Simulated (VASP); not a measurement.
# Li33F32 (a cell with a defect) in VASP: single point with PBEsol

Aim: the single point of Li33F32 (a cell with a defect) with PBEsol.

All numbers are computed with VASP 6.6.1; they aren't measurements. Logs are shortened: lines on timing, memory, paths and dates and some standing lists are left out, and cuts for length are marked.

## (1) The cell of the first run

The cell holds a defect, 65 atoms: a = 8.015 Å, b = 8.015 Å, c = 8.015 Å, α = 90.00°, β = 90.00°, γ = 90.00°.

## (2) Single point, PBEsol

Contents of INCAR:

```
SYSTEM = Li33F32
ALGO = Normal ; EDIFF = 1E-6
ENCUT = 650 ; GGA = PS
GGA_COMPAT = .False. ; ISIF = 2
ISMEAR = -1 ; ISYM = 0
LASPH = .True. ; LCHARG = .True.
LELF = .True. ; LREAL = Auto
LVHAR = .True. ; LWAVE = .False.
NBANDS = 200 ; NELECT = 322.0
NELM = 120 ; PREC = Accurate
SIGMA = 0.05
```

Contents of KPOINTS:

```
Automatic mesh
0
Gamma
  1 1 1
  0.25 0.25 0.25
```

Contents of POSCAR:

```
Li33F32
1.0
    8.0151850000      0.0000000000      0.0000000000
    0.0000000000      8.0151850000      0.0000000000
    0.0000000000      0.0000000000      8.0151850000
F Li
32 33
Direct
    0.2492430000      0.0006730000      0.0002670000
    0.2510330000      0.9971460000      0.5013030000
    0.2510810000      0.5015790000      0.9967620000
    0.2499580000      0.5004340000      0.5000220000
    0.7500120000      0.0005060000      0.0001520000
    0.7502310000      0.0007210000      0.4993890000
    0.7501940000      0.4997490000      0.0002880000
    0.7466100000      0.5015680000      0.5012480000
    0.9985750000      0.2490590000      0.9970220000
    0.9999260000      0.2505680000      0.4995750000
    0.0004140000      0.7499770000      0.0003040000
    0.9984970000      0.7533810000      0.5012360000
    0.4995030000      0.2509040000      0.0002310000
    0.5029940000      0.2490530000      0.5013420000
    0.4996040000      0.7501200000      0.0001810000
    0.4995360000      0.7500270000      0.4993960000
    0.9984890000      0.9971840000      0.2487170000
    0.0003830000      0.0007470000      0.7495920000
    0.9997680000      0.5003100000      0.2499940000
    0.9985590000      0.5015240000      0.7530840000
    0.4995330000      0.0006320000      0.2505570000
    0.4996540000      0.0005400000      0.7497790000
    0.5030370000      0.5016260000      0.2486850000
    0.4995050000      0.4997430000      0.7496320000
    0.2502280000      0.2500500000      0.2499100000
    0.2509980000      0.2490450000      0.7531500000
    0.2510640000      0.7536610000      0.2487240000
    0.2492400000      0.7500040000      0.7496100000
    0.7464370000      0.2490600000      0.2486900000
    0.7502800000      0.2508920000      0.7496070000
    0.7501830000      0.7499830000      0.2505230000
    0.7500140000      0.7501620000      0.7498030000
    0.9991640000      0.9951700000      0.9948790000
    0.9984820000      0.9980060000      0.5012780000
    0.9984780000      0.5016640000      0.9976600000
    0.9712420000      0.5286230000      0.5284080000
    0.5003540000      0.9998210000      0.9994370000
    0.5051010000      0.9951470000      0.5006200000
    0.5051210000      0.5009180000      0.9946070000
    0.5021490000      0.5016720000      0.5013610000
    0.2511410000      0.2489620000      0.9977330000
    0.2784570000      0.2216370000      0.5286750000
    0.2504240000      0.7557190000      0.9945870000
    0.2511790000      0.7526550000      0.5013860000
    0.7446270000      0.2497040000      0.9947500000
    0.7474520000      0.2490110000      0.5013470000
    0.7492970000      0.7508620000      0.9994060000
    0.7447260000      0.7555070000      0.5006250000
    0.2512110000      0.9980990000      0.2485790000
    0.2504100000      0.9951790000      0.7551880000
    0.2787790000      0.5294970000      0.2210330000
    0.2511760000      0.5017150000      0.7522600000
    0.7445590000      0.9950930000      0.2493470000
    0.7493530000      0.9998390000      0.7504880000
    0.7474860000      0.5017180000      0.2485760000
    0.7446950000      0.5009470000      0.7551450000
    0.9708630000      0.2217700000      0.2217060000
    0.9985350000      0.2489550000      0.7523270000
    0.9984300000      0.7526360000      0.2486170000
    0.9991850000      0.7555180000      0.7551250000
    0.5020650000      0.2489980000      0.2485640000
    0.5050760000      0.2496930000      0.7552100000
    0.5051990000      0.7556800000      0.2494370000
    0.5003900000      0.7508790000      0.7504280000
    0.1253860000      0.3754330000      0.3745790000
```

Potentials or basis: VASP PAW PBE potentials, release 64 (F, Li_sv).

Launch:

```bash
$ cat potpaw_PBE.64/F/POTCAR potpaw_PBE.64/Li_sv/POTCAR > POTCAR
$ mpirun -np 1 vasp_std > vasp.out
```

OUTCAR:

```text
SYSTEM = Li33F32
   EDIFF = 1E-6
   ENCUT = 650
   GGA = PS
   ISIF = 2
   ISMEAR = -1
   ISYM = 0
   LASPH = .True.
   LREAL = Auto
   NELECT = 322.0
   NELM = 120
   PREC = Accurate

 ion  position               nearest neighbor table
   1  0.249  0.001  0.000-  43 1.96  50 1.96  41 1.99  49 1.99  33 2.01  37 2.01
   2  0.251  0.997  0.501-  42 1.83  44 1.96  34 2.02  49 2.03  50 2.04  38 2.04
   3  0.251  0.502  0.997-  51 1.83  52 1.96  35 2.02  41 2.02  39 2.04  43 2.04
   4  0.250  0.500  0.500-  65 1.74  40 2.02  44 2.02  52 2.02
   5  0.750  0.001  0.000-  33 2.00  53 2.00  45 2.00  47 2.00  37 2.00  54 2.00
   6  0.750  0.001  0.499-  38 1.97  48 1.97  34 1.99  46 1.99  53 2.01  54 2.01
   7  0.750  0.500  0.000-  39 1.96  56 1.97  35 1.99  55 1.99  45 2.01  47 2.01
   8  0.747  0.502  0.501-  36 1.83  40 1.96  46 2.02  55 2.03  56 2.04  48 2.04
   9  0.999  0.249  0.997-  57 1.83  58 1.96  41 2.02  35 2.02  33 2.04  45 2.04
  10  1.000  0.251  0.500-  65 1.74  46 2.02  34 2.02  58 2.03  57 2.25  36 2.25
  11  0.000  0.750  0.000-  60 1.97  33 1.97  35 1.99  59 1.99  43 2.00  47 2.01
  12  0.998  0.753  0.501-  36 1.83  34 1.96  59 2.02  44 2.03  48 2.03  60 2.04
  13  0.500  0.251  0.000-  62 1.96  45 1.97  61 1.99  41 1.99  39 2.00  37 2.01
  14  0.503  0.249  0.501-  42 1.83  46 1.96  40 2.02  61 2.03  62 2.03  38 2.04
  15  0.500  0.750  0.000-  43 2.00  39 2.00  63 2.00  47 2.00  37 2.00  64 2.00
  16  0.500  0.750  0.499-  38 1.97  48 1.97  40 1.99  44 1.99  63 2.00  64 2.01
  17  0.998  0.997  0.249-  57 1.83  59 1.96  34 2.02  49 2.03  33 2.03  53 2.04
  18  0.000  0.001  0.750-  60 1.97  33 1.97  58 1.99  34 1.99  50 2.01  54 2.01
  19  1.000  0.500  0.250-  65 1.74  55 2.02  59 2.02  35 2.02  36 2.25
  20  0.999  0.502  0.753-  36 1.83  35 1.96  58 2.02  52 2.02  56 2.03  60 2.04
  21  0.500  0.001  0.251-  63 1.96  53 1.96  49 1.99  61 1.99  38 2.01  37 2.01
  22  0.500  0.001  0.750-  62 2.00  38 2.00  50 2.00  37 2.00  64 2.00  54 2.00
  23  0.503  0.502  0.249-  51 1.82  55 1.96  61 2.02  40 2.03  63 2.04  39 2.04
  24  0.500  0.500  0.750-  39 1.96  56 1.97  40 1.99  52 1.99  62 2.01  64 2.01
  25  0.250  0.250  0.250-  65 1.73  61 2.02  49 2.02  41 2.02
  26  0.251  0.249  0.753-  42 1.83  41 1.96  58 2.02  52 2.03  50 2.03  62 2.04
  27  0.251  0.754  0.249-  51 1.82  49 1.96  59 2.02  44 2.03  63 2.04  43 2.04
  28  0.249  0.750  0.750-  43 1.96  50 1.97  44 1.99  52 1.99  60 2.01  64 2.01
  29  0.746  0.249  0.249-  57 1.82  61 1.96  46 2.03  55 2.03  45 2.04  53 2.04
  30  0.750  0.251  0.750-  45 1.97  62 1.97  58 1.99  46 1.99  56 2.01  54 2.01
  31  0.750  0.750  0.251-  63 1.96  53 1.97  59 1.99  55 1.99  48 2.01  47 2.01
  32  0.750  0.750  0.750-  60 2.00  48 2.00  56 2.00  47 2.00  64 2.00  54 2.00
  33  0.999  0.995  0.995-  11 1.97  18 1.97   5 2.00   1 2.01  17 2.03   9 2.04  57 2.58
  34  0.998  0.998  0.501-  12 1.96   6 1.99  18 1.99   2 2.02  17 2.02  10 2.02
  35  0.998  0.502  0.998-  20 1.96   7 1.99  11 1.99  19 2.02   3 2.02   9 2.02
  36  0.971  0.529  0.528-   8 1.83  20 1.83  12 1.83  65 2.13  10 2.25  19 2.25  56 2.58  48 2.58
                            60 2.58
  37  0.500  1.000  0.999-   5 2.00  22 2.00  15 2.00  13 2.01   1 2.01  21 2.01
  38  0.505  0.995  0.501-  16 1.97   6 1.97  22 2.00  21 2.01  14 2.04   2 2.04  42 2.58
  39  0.505  0.501  0.995-  24 1.96   7 1.96  15 2.00  13 2.00   3 2.04  23 2.04  51 2.58
  40  0.502  0.502  0.501-   8 1.96  24 1.99  16 1.99   4 2.02  14 2.02  23 2.03
  41  0.251  0.249  0.998-  26 1.96   1 1.99  13 1.99  25 2.02   9 2.02   3 2.02
[... 17 lines left out ...]
  58  0.999  0.249  0.752-   9 1.96  18 1.99  30 1.99  26 2.02  20 2.02  10 2.03
[... 234 lines left out ...]
   LORBIT       =      0    0 simple, 1 ext, 2 COOP (PROOUT), +10 PAW based schemes
   GGA     = PS    functional components
   LHFCALC =     F    Hartree Fock is set to
   AEXX    =    0.0000 exact exchange contribution
   IVDW    =     0    specifies the selected vdW correction
   LEPSILON=     F    determine dielectric tensor
   LRPA    =     F    only Hartree local field effects (RPA)
 non-spin polarized calculation
  energy-cutoff  :      650.00
  volume of cell :      514.92
 maximum number of plane-waves:     19339
 NGX is ok and might be reduce to    70

 number of electron     321.9999983 magnetization

 Free energy of the ion-electron system (eV)
  ---------------------------------------------------
  ext. energy  EPLUGINS =         0.00000000
  ---------------------------------------------------
  free energy    TOTEN  =      -320.72469392 eV

  energy without entropy =     -320.72469392  energy(sigma->0) =     -320.72469392

 E-fermi :   0.4047     XC(G=0): -10.2948

 val. band max:       -0.9630184958   @ k =   0.2500   0.2500   0.2500
 cond. band min:       8.4804690997   @ k =  -0.2500   0.2500   0.2500
 fundamental gap:      9.4434875956
 Fermi energy:         0.4047158084

 k-point     1 :       0.2500    0.2500    0.2500
  band No.  band energies     occupation
      1     -41.6267      2.00000
      2     -41.4199      2.00000
      3     -41.4169      2.00000
      4     -41.4147      2.00000
      5     -41.3599      2.00000
      6     -40.9640      2.00000
[... 693 lines left out ...]
    172      10.3992      0.00000
    173      11.0752      0.00000
 [bands above 173 left out]

------------------------ aborting loop because EDIFF is reached ----------------------------------------

  FORCE on cell =-STRESS in cart. coord.  units (eV):
  Direction    XX          YY          ZZ          XY          YZ          ZX
  --------------------------------------------------------------------------------------
  -------------------------------------------------------------------------------------
  Total       -2.4938073     -2.5222231     -2.5406913      0.0138356     -0.0229080      0.0101221
  in kB       -7.7594837     -7.8478995     -7.9053633      0.0430494     -0.0712781      0.0314950
  external PRESSURE =      -7.8375822 kB  Pullay stress =       0.0000000 kB

 VOLUME and BASIS-vectors are now :
 -----------------------------------------------------------------------------
  energy-cutoff  :      650.00
  volume of cell :      514.92
      direct lattice vectors                 reciprocal lattice vectors
     8.015185000  0.000000000  0.000000000     0.124763184  0.000000000  0.000000000
     0.000000000  8.015185000  0.000000000     0.000000000  0.124763184  0.000000000
     0.000000000  0.000000000  8.015185000     0.000000000  0.000000000  0.124763184

 POSITION                                       TOTAL-FORCE (eV/Angst)
 -----------------------------------------------------------------------------------
      1.99773      0.00539      0.00214        -0.000678      0.001690      0.001376
      2.01208      7.99231      4.01804         0.000630     -0.019040     -0.000720
      2.01246      4.02025      7.98923        -0.000246      0.000707     -0.018569
      2.00346      4.01107      4.00777         0.020855      0.019187      0.019063
      6.01148      0.00406      0.00122         0.000635      0.000600      0.000634
      6.01324      0.00578      4.00270         0.000307      0.000184      0.001876
[... 57 lines left out ...]
      4.01072      6.01843      6.01482        -0.002411     -0.004599     -0.001021
      1.00499      3.00916      3.00232        -0.008565      0.003660      0.006070
 -----------------------------------------------------------------------------------
    total drift:                                0.013873     -0.004203     -0.010318

  FREE ENERGIE OF THE ION-ELECTRON SYSTEM (eV)
  ---------------------------------------------------
  free  energy   TOTEN  =      -320.7246939213 eV

  energy  without entropy=     -320.7246939213  energy(sigma->0) =     -320.72469392
```

Run time: 20 min. Hardware: 1 thread of Intel Xeon Platinum 8488C (Sapphire Rapids), shared host; peak memory 0.86 GiB.

What came out:

* Free energy: -320.7247 eV
* Largest force: 0.046 eV/Å

Forces on the atoms (eV/Å):
```
F   -0.001  0.002  0.001
F    0.001 -0.019 -0.001
F    0.000  0.001 -0.019
F    0.021  0.019  0.019
F    0.001  0.001  0.001
F    0.000  0.000  0.002
F    0.000  0.002  0.000
F   -0.021 -0.002 -0.002
F   -0.002  0.002 -0.020
F   -0.021 -0.022  0.024
F   -0.002  0.000 -0.001
F    0.004  0.022 -0.001
F   -0.001  0.001  0.001
F    0.018  0.001 -0.001
F   -0.001 -0.001  0.000
F   -0.002  0.000  0.002
F    0.001 -0.020  0.001
F   -0.001 -0.001  0.000
F   -0.018  0.022 -0.022
F    0.002 -0.001  0.023
F   -0.002  0.001  0.000
F   -0.002  0.001 -0.001
F    0.019  0.000  0.000
F    0.000  0.002 -0.001
F    0.019 -0.016 -0.021
F    0.000  0.001  0.021
F    0.000  0.020  0.000
F   -0.004  0.000 -0.004
F   -0.018  0.001  0.003
F    0.001  0.005 -0.003
F    0.003  0.000  0.006
F    0.002  0.000 -0.004
Li   0.001  0.000 -0.003
Li  -0.002  0.002  0.001
Li  -0.001  0.002  0.002
Li   0.023 -0.021 -0.019
Li  -0.001  0.001  0.001
Li   0.001 -0.001 -0.002
Li   0.001  0.001 -0.001
Li  -0.002  0.003  0.001
Li  -0.003  0.003  0.003
Li  -0.024  0.025 -0.019
Li  -0.002 -0.003 -0.001
Li  -0.003 -0.010 -0.001
Li   0.002  0.002 -0.003
Li   0.010  0.003  0.000
Li   0.004 -0.005  0.002
Li   0.005 -0.006  0.002
Li  -0.005  0.002  0.006
Li  -0.001 -0.005 -0.002
Li  -0.026 -0.026  0.028
Li  -0.003  0.000 -0.010
Li   0.002 -0.002  0.001
Li   0.004  0.001 -0.003
Li   0.010  0.000  0.004
Li   0.005  0.002 -0.005
Li   0.023  0.020  0.018
Li  -0.002  0.005 -0.010
Li   0.001 -0.011  0.004
Li  -0.002 -0.006 -0.006
Li  -0.003  0.003  0.006
Li   0.002  0.002 -0.003
Li   0.002 -0.002  0.001
Li  -0.002 -0.005 -0.001
Li  -0.009  0.004  0.006
```

Levels at points of the mesh, in eV from the Fermi level:
```csv
k point,band 159,band 160,band 161,band 162,band 163,band 164
"(0.25, 0.25, 0.25)",-1.42,-1.37,-1.37,8.08,8.92,9.20
```

Caveat: the cell carries a net charge on a neutralising background, which shifts energy and pressure; the cell is charged against a uniform background, so pressure and absolute levels hang on convention; the PAW data sets were made with another functional, which shifts forces and pressure a little.
